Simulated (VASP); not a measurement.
# GaP (Cm) in VASP: notebook

The runs below take GaP through relaxation of the atoms, single point, with PBE.

All numbers are computed with VASP 6.6.1; they aren't measurements. Logs are shortened: lines on timing, memory, paths and dates and some standing lists are left out, and cuts for length are marked.

## 1. The cell of the first run

The structure is monoclinic, space group Cm (No. 8). The conventional cell has a = 6.557 Å, b = 3.893 Å, c = 3.893 Å, α = 90.00°, β = 122.91°, γ = 90.00°. Within 3.1 Å of Ga (site symmetry m) lie 4 P at 2.34 to 2.43 Å. P (site symmetry m) has 4 Ga at 2.34 to 2.43 Å within 3.1 Å.

## 2. Relaxation of the atoms, PBE (shear of c along a, cell held: +6.0 %)

Input file INCAR:

```
PREC = Accurate
ENCUT = 450
EDIFF = 1E-7
ISMEAR = 0
SIGMA = 0.02
LREAL = F
LASPH = T
NELM = 120
ALGO = Normal
ISIF = 2
LWAVE = F
LCHARG = F
GGA = PE
IBRION = 2
NSW = 60
EDIFFG = -0.008
GGA_COMPAT = F
NELMIN = 4
KPAR = 4
```

Input file KPOINTS:

```
regular mesh
0
Gamma
  8 8 6
```

Input file POSCAR:

```
GaP
1.0
    2.7525584901      2.7525584901      0.0000000000
   -2.7525584901      2.7525584901      0.0000000000
    0.2335623329      0.2335623329      5.5051169803
Ga P
2 2
Direct
   -0.0041387053      0.0000000000      0.0002305106
    0.4958612947      0.5000000000      0.5002305106
    0.5041387053      0.0000000000      0.7497694894
    0.0041387053      0.5000000000      0.2497694894
```

Potentials or basis: VASP PAW PBE potentials, release 64 (Ga_d, P).

Launch:

```console
$ cat potpaw_PBE.64/Ga_d/POTCAR potpaw_PBE.64/P/POTCAR > POTCAR
$ mpirun -np 4 vasp_std > vasp.out
```

OUTCAR:

```text
PREC = Accurate
   ENCUT = 450
   EDIFF = 1E-7
   ISMEAR = 0
   LREAL = F
   LASPH = T
   NELM = 120
   ISIF = 2
   GGA = PE
   IBRION = 2
   NSW = 60
   EDIFFG = -0.008
   NELMIN = 4

 ion  position               nearest neighbor table
   1  0.996  0.000  0.000-   3 2.34   4 2.39   4 2.39   3 2.43
   2  0.496  0.500  0.500-   4 2.34   3 2.39   3 2.39   4 2.43
   3  0.504  0.000  0.750-   1 2.34   2 2.39   2 2.39   1 2.43
   4  0.004  0.500  0.250-   2 2.34   1 2.39   1 2.39   2 2.43

  LATTYP: Found a simple monoclinic cell.
 ALAT       =     3.8927055479
 B/A-ratio  =     1.0000000000
 C/A-ratio  =     1.4167568599
 COS(beta)  =    -0.0598922907

  Lattice vectors:

 A1 = (   2.7525584901,   2.7525584901,   0.0000000000)
 A2 = (   2.7525584901,  -2.7525584901,   0.0000000000)
 A3 = (  -0.2335623329,  -0.2335623329,  -5.5051169803)

Analysis of symmetry for initial positions (statically):
=====================================================================
 Subroutine PRICEL returns following result:

  LATTYP: Found a base centered monoclinic cell.
 ALAT       =     6.5572094863
 B/A-ratio  =     0.5936527659
 C/A-ratio  =     0.5936527659
 COS(beta)  =    -0.5432796583

  Lattice vectors:

 A1 = (  -2.6357773237,   0.1167811664,   2.7525584902)
 A2 = (   0.1167811664,  -2.6357773237,   2.7525584902)
 A3 = (   2.7525584901,   2.7525584901,   0.0000000000)

   2 primitive cells build up your supercell.

 Routine SETGRP: Setting up the symmetry group for a
 simple monoclinic supercell.

 Subroutine GETGRP returns: Found  2 space group operations
 (whereof  2 operations were pure point group operations)
 out of a pool of  4 trial point group operations.

The static configuration has the point symmetry C_1h.

Analysis of symmetry for dynamics (positions and initial velocities):
=====================================================================
 Subroutine PRICEL returns following result:

  LATTYP: Found a base centered monoclinic cell.
 ALAT       =     6.5572094863
 B/A-ratio  =     0.5936527659
 C/A-ratio  =     0.5936527659
 COS(beta)  =    -0.5432796583

  Lattice vectors:

 A1 = (  -2.6357773237,   0.1167811664,   2.7525584902)
 A2 = (   0.1167811664,  -2.6357773237,   2.7525584902)
 A3 = (   2.7525584901,   2.7525584901,   0.0000000000)

   2 primitive cells build up your supercell.

 Routine SETGRP: Setting up the symmetry group for a
 simple monoclinic supercell.

 Subroutine GETGRP returns: Found  2 space group operations
 (whereof  2 operations were pure point group operations)
 out of a pool of  4 trial point group operations.

The dynamic configuration has the point symmetry C_1h.

 Subroutine INISYM returns: Found  2 space group operations
 (whereof  2 operations are pure point group operations),
 and found     2 'primitive' translations

----------------------------------------------------------------------------------------

                                     Primitive cell

  volume of cell :      41.7099

  direct lattice vectors                    reciprocal lattice vectors
    -2.635777324  0.116781166  2.752558490    -0.181649183  0.181649183  0.181649183
     0.116781166 -2.635777324  2.752558490     0.181649183 -0.181649183  0.181649183
     2.752558490  2.752558490  0.000000000     0.181649183  0.181649183  0.166235738

  length of vectors
     3.812812372  3.812812372  3.892705548     0.314625614  0.314625614  0.305985575

  position of ions in fractional coordinates (direct lattice)
     0.000230511  0.000230511  0.996091805
     0.749769489  0.749769489  0.253908195

  ion indices of the primitive-cell ions
   primitive index   ion index
                 1           1
                 2           3

----------------------------------------------------------------------------------------

 KPOINTS: regular mesh

Automatic generation of k-mesh.
 Grid dimensions read from file:
 generate k-points for:    8    8    6

 Generating k-lattice:

  Cartesian coordinates                     Fractional coordinates (reciprocal lattice)
     0.022706148  0.022706148 -0.001926681     0.125000000  0.000000000  0.000000000
    -0.022706148  0.022706148  0.000000000     0.000000000  0.125000000  0.000000000
     0.000000000  0.000000000  0.030274864     0.000000000  0.000000000  0.166666667

  Length of vectors
     0.032169091  0.032111342  0.030274864

  Shift w.r.t. Gamma in fractional coordinates (k-lattice)
     0.000000000  0.000000000  0.000000000

 Subroutine IBZKPT returns following result:
 ===========================================

 Found    130 irreducible k-points:

 Following reciprocal coordinates:
            Coordinates               Weight
  0.000000  0.000000  0.000000      1.000000
  0.125000  0.000000 -0.000000      2.000000
  0.250000  0.000000 -0.000000      2.000000
  0.375000  0.000000  0.000000      2.000000
  0.500000  0.000000 -0.000000      1.000000
  0.000000  0.125000  0.000000      2.000000
[... 16 lines left out ...]
  0.250000  0.500000  0.000000      2.000000
  0.375000  0.500000  0.000000      2.000000
 [... further k-points ...]
   k-points           NKPTS =    130   k-points in BZ     NKDIM =    130   number of bands    NBANDS=     22
   number of dos      NEDOS =    301   number of ions     NIONS =      4
   total plane-waves  NPLWV =  31360
   dimension x,y,z NGX =    28 NGY =   28 NGZ =   40
   dimension x,y,z NGXF=    56 NGYF=   56 NGZF=   80
   ions per type =               2   2
   NGX,Y,Z   is equivalent  to a cutoff of  11.96, 11.96, 12.06 a.u.
   NGXF,Y,Z  is equivalent  to a cutoff of  23.92, 23.92, 24.12 a.u.
 SYSTEM =  unknown system
   PREC   = accura    normal or accurate (medium, high low for compatibility)
   ISTART =      0    job   : 0-new  1-cont  2-samecut
   ICHARG =      2    charge: 1-file 2-atom 10-const
   ISPIN  =      1    spin polarized calculation?
   LNONCOLLINEAR =      F non collinear calculations
   LSORBIT =      F    spin-orbit coupling
   LASPH  =      T    aspherical Exc in radial PAW
   ENCUT  =  450.0 eV  33.07 Ry    5.75 a.u.   6.73  6.73  9.54*2*pi/ulx,y,z
   NELM   =    120;   NELMIN=  4; NELMDL= -5     # of ELM steps
   EDIFF  = 0.1E-06   stopping-criterion for ELM
   LREAL  =      F    real-space projection
   EDIFFG = -.8E-02   stopping-criterion for IOM
   NSW    =     60    number of steps for IOM
   IBRION =      2    ionic relax: 0-MD 1-quasi-New 2-CG
   NFREE  =      1    steps in history (QN), initial steepest desc. (CG)
   ISIF   =      2    stress and relaxation
   ISYM   =      2    0-nonsym 1-usesym 2-fastsym
   POTIM  = 0.5000    time-step for ionic-motion
   TEBEG  =    0.0;   TEEND  =   0.0 temperature during run
   PSTRESS=    0.0 pullay stress
   NELECT =      36.0000    total number of electrons
   NUPDOWN=      -1.0000    fix difference up-down
   EMIN   =  10.00;   EMAX   =-10.00  energy-range for DOS
   EFERMI =   0.00;   METHOD = LEGACY
   ISMEAR =     0;   SIGMA  =   0.02  broadening in eV -4-tet -1-fermi 0-gaus
   EFERMI_NEDOS =   21; number of points for ismear=-14 and -15
   IALGO  =     38    algorithm
   IMIX   =      4    mixing-type and parameters
     AMIX     =   0.40;   BMIX     =  1.00
     AMIX_MAG =   1.60;   BMIX_MAG =  1.00
  volume/ion in A,a.u.               =      20.85       140.74
  Fermi-wavevector in a.u.,A,eV,Ry     =   1.237141  2.337857 20.823951  1.530517
  Thomas-Fermi vector in A             =   2.371720
   LORBIT       =      0    0 simple, 1 ext, 2 COOP (PROOUT), +10 PAW based schemes
   GGA     = PE    functional components
   LHFCALC =     F    Hartree Fock is set to
   AEXX    =    0.0000 exact exchange contribution
   IVDW    =     0    specifies the selected vdW correction
   LEPSILON=     F    determine dielectric tensor
   LRPA    =     F    only Hartree local field effects (RPA)
 conjugate gradient relaxation of ions
 non-spin polarized calculation
 Gauss-broadening in eV      SIGMA  =   0.02
  energy-cutoff  :      450.00
  volume of cell :       83.42
 maximum number of plane-waves:      1834
   NGX = 13   NGY = 13   NGZ = 19

--------------------------------------- Ionic step        1  -------------------------------------------

 number of electron      35.9999989 magnetization

 Free energy of the ion-electron system (eV)
  ---------------------------------------------------
  ext. energy  EPLUGINS =         0.00000000
  ---------------------------------------------------
  free energy    TOTEN  =       -18.19188347 eV

  energy without entropy =      -18.19188347  energy(sigma->0) =      -18.19188347

------------------------ aborting loop because EDIFF is reached ----------------------------------------

  FORCE on cell =-STRESS in cart. coord.  units (eV):
  Direction    XX          YY          ZZ          XY          YZ          ZX
  --------------------------------------------------------------------------------------
  -------------------------------------------------------------------------------------
  Total       -0.0256591     -0.0256591      0.1439992     -0.0280774     -1.5167209     -1.5167210
  in kB       -0.4928140     -0.4928140      2.7656743     -0.5392587    -29.1304093    -29.1304120
  external PRESSURE =       0.5933488 kB  Pullay stress =       0.0000000 kB

 VOLUME and BASIS-vectors are now :
 -----------------------------------------------------------------------------
  energy-cutoff  :      450.00
  volume of cell :       83.42
      direct lattice vectors                 reciprocal lattice vectors
     2.752558490  2.752558490  0.000000000     0.181649183  0.181649183 -0.015413444
    -2.752558490  2.752558490  0.000000000    -0.181649183  0.181649183  0.000000000
     0.233562333  0.233562333  5.505116980     0.000000000  0.000000000  0.181649183
[... 39 lines left out ...]
 POSITION                                       TOTAL-FORCE (eV/Angst)
 -----------------------------------------------------------------------------------
     -0.01465      5.49047      0.00259        -0.005682     -0.005682     -0.004624
      0.10213      2.85469      2.75514        -0.005682     -0.005682     -0.004624
      1.56610      1.56610      4.12625         0.005682      0.005682      0.004624
     -1.30324      1.44932      1.37369         0.005682      0.005682      0.004624
 -----------------------------------------------------------------------------------
    total drift:                               -0.000562     -0.000562      0.000474

  FREE ENERGIE OF THE ION-ELECTRON SYSTEM (eV)
  ---------------------------------------------------
  free  energy   TOTEN  =       -18.1929203102 eV

  energy  without entropy=      -18.1929203102  energy(sigma->0) =      -18.19292031

--------------------------------------- Ionic step        3  -------------------------------------------

 number of electron      35.9999994 magnetization

 Free energy of the ion-electron system (eV)
  ---------------------------------------------------
  ext. energy  EPLUGINS =         0.00000000
  ---------------------------------------------------
  free energy    TOTEN  =       -18.19292459 eV

  energy without entropy =      -18.19292459  energy(sigma->0) =      -18.19292459

 E-fermi :   4.6778     XC(G=0):  -9.7001

 val. band max:        4.5568360903   @ k =   0.0000   0.0000   0.0000
 cond. band min:       5.5144330324   @ k =   0.5000   0.0000   0.5000
 fundamental gap:      0.9575969421
 Fermi energy:         4.6778068111

 k-point     1 :       0.0000    0.0000    0.0000
  band No.  band energies     occupation
      1     -10.2604      2.00000
      2     -10.1549      2.00000
      3     -10.1534      2.00000
      4     -10.1514      2.00000
      5     -10.0966      2.00000
      6     -10.0950      2.00000
[... 14 lines left out ...]
     21       6.2102      0.00000
     22       7.9903      0.00000
[... 552 lines left out ...]
  band No.  band energies     occupation
      1     -10.2546      2.00000
      2     -10.2546      2.00000
      3     -10.1036      2.00000
      4     -10.1036      2.00000
      5     -10.0955      2.00000
      6     -10.0955      2.00000
[... 14 lines left out ...]
     21       6.9358      0.00000
     22       6.9358      0.00000

 [... further k-points ...]

------------------------ aborting loop because EDIFF is reached ----------------------------------------

  FORCE on cell =-STRESS in cart. coord.  units (eV):
  Direction    XX          YY          ZZ          XY          YZ          ZX
  --------------------------------------------------------------------------------------
  -------------------------------------------------------------------------------------
  Total       -0.0502948     -0.0502948      0.1110203     -0.0888241     -1.4152170     -1.4152172
  in kB       -0.9659714     -0.9659714      2.1322752     -1.7059718    -27.1809085    -27.1809113
  external PRESSURE =       0.0667775 kB  Pullay stress =       0.0000000 kB

 VOLUME and BASIS-vectors are now :
 -----------------------------------------------------------------------------
  energy-cutoff  :      450.00
  volume of cell :       83.42
      direct lattice vectors                 reciprocal lattice vectors
     2.752558490  2.752558490  0.000000000     0.181649183  0.181649183 -0.015413444
    -2.752558490  2.752558490  0.000000000    -0.181649183  0.181649183  0.000000000
     0.233562333  0.233562333  5.505116980     0.000000000  0.000000000  0.181649183

 POSITION                                       TOTAL-FORCE (eV/Angst)
 -----------------------------------------------------------------------------------
      2.73768      2.73768      0.00268        -0.001264     -0.001264     -0.006779
      0.10190      2.85446      2.75524        -0.001264     -0.001264     -0.006779
      1.56633      1.56633      4.12616         0.001264      0.001264      0.006779
     -1.30301      1.44955      1.37360         0.001264      0.001264      0.006779
 -----------------------------------------------------------------------------------
    total drift:                               -0.000198     -0.000198      0.000343

  FREE ENERGIE OF THE ION-ELECTRON SYSTEM (eV)
  ---------------------------------------------------
  free  energy   TOTEN  =       -18.1929245900 eV

  energy  without entropy=      -18.1929245900  energy(sigma->0) =      -18.19292459

 reached required accuracy - stopping structural energy minimisation
```

Run time: 2.1 min. Hardware: 4 MPI ranks of AMD EPYC 7R43 (Zen 3), shared host; peak memory 0.27 GiB.

Results:

```yaml
Free_energy: -18.1929 eV
Energy_gained_by_relaxing: 0.3 meV/atom
Ionic_steps: 3
Pressure_after_relaxing: 0.0 GPa
Largest_force_after_relaxing: 0.007 eV/Å
Band_gap_on_the_k_mesh: 0.96 eV
```

Forces in eV/Å, atoms in the order of the input:
```
Ga  -0.001 -0.001 -0.007
Ga  -0.001 -0.001 -0.007
P    0.001  0.001  0.007
P    0.001  0.001  0.007
```

The path:
```csv
step,energy change (eV),largest force (eV/Å),pressure (GPa)
1,0.0000,0.1008,0.06
2,-0.0010,0.0093,0.01
3,-0.0010,0.0070,0.01
```

Final structure:
```yaml
crystal:
  lattice:
    - [2.75256, 2.75256, 0.00000]
    - [-2.75256, 2.75256, 0.00000]
    - [0.23356, 0.23356, 5.50512]
  atoms:
    - { symbol: Ga, position: [0.99455, 0.00000, 0.00049] }
    - { symbol: Ga, position: [0.49455, 0.50000, 0.50049] }
    - { symbol: P, position: [0.50545, 0.00000, 0.74951] }
    - { symbol: P, position: [0.00545, 0.50000, 0.24951] }
```

Caveat: the cell differs from its parent crystal (shear of c along a, cell held: +6.0 %). A k mesh can miss the band edges.

## 3. Single point, PBE (shear of c along a, cell held: +6.0 %, then relaxed in part)

Input file INCAR:

```
PREC = Accurate
ENCUT = 520
EDIFF = 1E-6
ISMEAR = 0
SIGMA = 0.02
LREAL = F
LASPH = T
NELM = 80
ALGO = Normal
ISIF = 2
LWAVE = F
LCHARG = T
GGA = PE
LELF = T
LVHAR = T
NBANDS = 26
```

KPOINTS is that of step 2.

Input file POSCAR:

```
GaP
1.0
    2.7525584901      2.7525584901      0.0000000000
   -2.7525584901      2.7525584901      0.0000000000
    0.2335623329      0.2335623329      5.5051169803
Ga P
2 2
Direct
   -0.0055169178      0.0000000000      0.0004136200
    0.4944830822      0.5000000000      0.5004136200
    0.5055169178      0.0000000000      0.7495863800
    0.0055169178      0.5000000000      0.2495863800
```

Potentials or basis: VASP PAW PBE potentials, release 64 (Ga_d, P).

Launch:

```console
$ cat potpaw_PBE.64/Ga_d/POTCAR potpaw_PBE.64/P/POTCAR > POTCAR
$ mpirun -np 1 vasp_std > vasp.out
```

Run time: 6.3 min. Hardware: 1 thread of Intel Xeon 8259CL, shared host; peak memory 0.35 GiB.

It converged, with:

| Quantity | Value |
| --- | --- |
| Free energy | -18.1942 eV |
| Pressure | 0.2 GPa |
| Largest force | 0.003 eV/Å |
| Band gap on the k mesh | 0.96 eV |

Forces in eV/Å, atoms in the order of the input:
```
Ga   0.002  0.002  0.000
Ga   0.002  0.002  0.000
P   -0.002 -0.002  0.000
P   -0.002 -0.002  0.000
```

Stress tensor (GPa, compression positive):
```
 0.06 -0.15 -2.71
-0.15  0.06 -2.71
-2.71 -2.71  0.37
```

Levels at points of the mesh, in eV from the valence-band top:
```
           k point  band 14  band 15  band 16  band 17  band 18  band 19  band 20  band 21  band 22  band 23
(0.00, 0.00, 0.00)    -2.78    -2.76    -0.42    -0.20     0.00     1.26     1.51     1.65     3.43     3.70
(0.50, 0.00, 0.00)    -5.53    -3.44    -3.44    -1.35    -1.35     2.88     2.88     5.27     5.27     5.58
(0.00, 0.50, 0.00)    -5.52    -3.46    -3.46    -1.35    -1.35     2.89     2.89     5.09     5.09     5.65
(0.50, 0.50, 0.00)    -6.81    -3.02    -3.02    -2.53    -2.53     1.24     1.24     1.92     1.92     9.90
(0.00, 0.00, 0.50)    -3.86    -1.81    -1.81    -1.80    -1.80     2.02     2.02     3.41     3.41     6.29
(0.50, 0.00, 0.50)    -6.59    -1.53    -1.41    -1.13    -1.01     0.96     1.78     4.25     4.40     4.65
(0.00, 0.50, 0.50)    -6.67    -1.37    -1.37    -1.16    -1.16     1.37     1.37     4.42     4.42     4.67
(0.50, 0.50, 0.50)    -6.61    -3.66    -3.66    -3.45    -3.45     4.14     4.14     4.65     4.65     5.74
```

Caveat: the cell differs from its parent crystal (shear of c along a, cell held: +6.0 %, then relaxed in part).

## 4. Single point, PBE

Input file INCAR:

```
SYSTEM = GaP
PREC     = Accurate       ! precision mode
ENCUT    = 520            ! plane-wave cutoff, eV
EDIFF    = 1E-6           ! SCF threshold, eV
ISMEAR   = 0              ! smearing method
SIGMA    = 0.02           ! smearing width, eV
LREAL    = .False.        ! projectors in reciprocal space
LASPH    = .True.         ! aspherical terms in the spheres
NELM     = 100            ! most SCF steps
ALGO     = Normal         ! electronic algorithm
ISIF     = 2              ! what is computed and relaxed
LWAVE    = .False.        ! write WAVECAR
LCHARG   = .False.        ! write CHGCAR
GGA      = PE             ! functional
NBANDS   = 26             ! bands
```

Input file KPOINTS:

```
regular mesh
0
Gamma
  8 8 6
  0 0 0
```

POSCAR is that of step 3.

Launch:

```console
$ cat potpaw_PBE.64/Ga_d/POTCAR potpaw_PBE.64/P/POTCAR > POTCAR
$ mpirun -np 1 vasp_std > vasp.out
```

It took 6.2 min on 1 thread of Intel Xeon 8259CL, shared host; peak memory 0.35 GiB.

It converged, with:

| Quantity | Value |
| --- | --- |
| Free energy | -18.1942 eV |
| Pressure | 0.2 GPa |
| Largest force | 0.003 eV/Å |
| Band gap on the k mesh | 0.96 eV |

Forces in eV/Å, atoms in the order of the input:
```
Ga   0.002  0.002  0.000
Ga   0.002  0.002  0.000
P   -0.002 -0.002  0.000
P   -0.002 -0.002  0.000
```

Stress tensor (GPa, compression positive):
```
 0.06 -0.15 -2.71
-0.15  0.06 -2.71
-2.71 -2.71  0.37
```

Levels at points of the mesh, in eV from the valence-band top:
```
           k point  band 14  band 15  band 16  band 17  band 18  band 19  band 20  band 21  band 22  band 23
(0.00, 0.00, 0.00)    -2.78    -2.76    -0.42    -0.20     0.00     1.26     1.51     1.65     3.43     3.70
(0.50, 0.00, 0.00)    -5.53    -3.44    -3.44    -1.35    -1.35     2.88     2.88     5.27     5.27     5.58
(0.00, 0.50, 0.00)    -5.52    -3.46    -3.46    -1.35    -1.35     2.89     2.89     5.09     5.09     5.65
(0.50, 0.50, 0.00)    -6.81    -3.02    -3.02    -2.53    -2.53     1.24     1.24     1.92     1.92     9.90
(0.00, 0.00, 0.50)    -3.86    -1.81    -1.81    -1.80    -1.80     2.02     2.02     3.41     3.41     6.29
(0.50, 0.00, 0.50)    -6.59    -1.53    -1.41    -1.13    -1.01     0.96     1.78     4.25     4.40     4.65
(0.00, 0.50, 0.50)    -6.67    -1.37    -1.37    -1.16    -1.16     1.37     1.37     4.42     4.42     4.67
(0.50, 0.50, 0.50)    -6.61    -3.66    -3.66    -3.45    -3.45     4.14     4.14     4.65     4.65     5.74
```
